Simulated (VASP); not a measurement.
Set up this calculation in VASP 6.6.1, as the native input.

| Item | Value |
| --- | --- |
| Task | single point |
| Functional | PBEsol |
| Potentials or basis | VASP PAW PBE potentials, release 64 (Ti_sv, S) |
| Cutoff | 520 eV |
| k mesh | 6 × 6 × 6 |
| Occupations | fermi-dirac, width 0.05 eV |
| Spin | no spin polarisation |
| Dipole correction | no |
| Further INCAR settings | ALGO = Normal; EDIFF = 1e-06; NBANDS = 32 |

The structure of Ti3S2 lies in POSCAR:

```
Ti3S2
1.0
    2.6075375213      1.5054624899      3.1649192092
   -2.6075375213      1.5054624899      3.1649192092
    0.0000000000     -3.0109249797      3.1649192092
Ti S
3 2
Direct
    0.0000000000      0.3407101230      0.6592898770
    0.6592898770      0.0000000000      0.3407101230
    0.3407101230      0.6592898770      0.0000000000
    0.1654288230      0.1654288230      0.1654288230
    0.8345711770      0.8345711770      0.8345711770
```

One way to write it, as run:

INCAR

```
PREC = Accurate
ENCUT = 520
EDIFF = 1E-6
ISMEAR = -1
SIGMA = 0.05
LREAL = False
LASPH = True
NELM = 60
ALGO = Normal
ISIF = 2
LWAVE = False
LCHARG = True
GGA = PS
LELF = True
LVHAR = True
NBANDS = 32
```

KPOINTS

```
Automatic mesh
0
Gamma
  6 6 6
```

Potentials or basis: VASP PAW PBE potentials, release 64 (Ti_sv, S).

Launch:

```bash
$ cat potpaw_PBE.64/Ti_sv/POTCAR potpaw_PBE.64/S/POTCAR > POTCAR
$ mpirun -np 1 vasp_std > vasp.out
```

Results of the run:

```yaml
Pressure: 10.1 GPa
Largest_force: 0.015 eV/Å
Band_gap_on_the_k_mesh: zero (bands 24 and 25 overlap by 0.12 eV)
```

Caveat: the cell stands under pressure; the PAW data sets were made with another functional, which shifts forces and pressure a little.

Wall time 23 s on 1 thread of Intel(R) Xeon(R) 6975P-C (Granite Rapids), with other jobs on the host, peak memory 0.2 GiB.
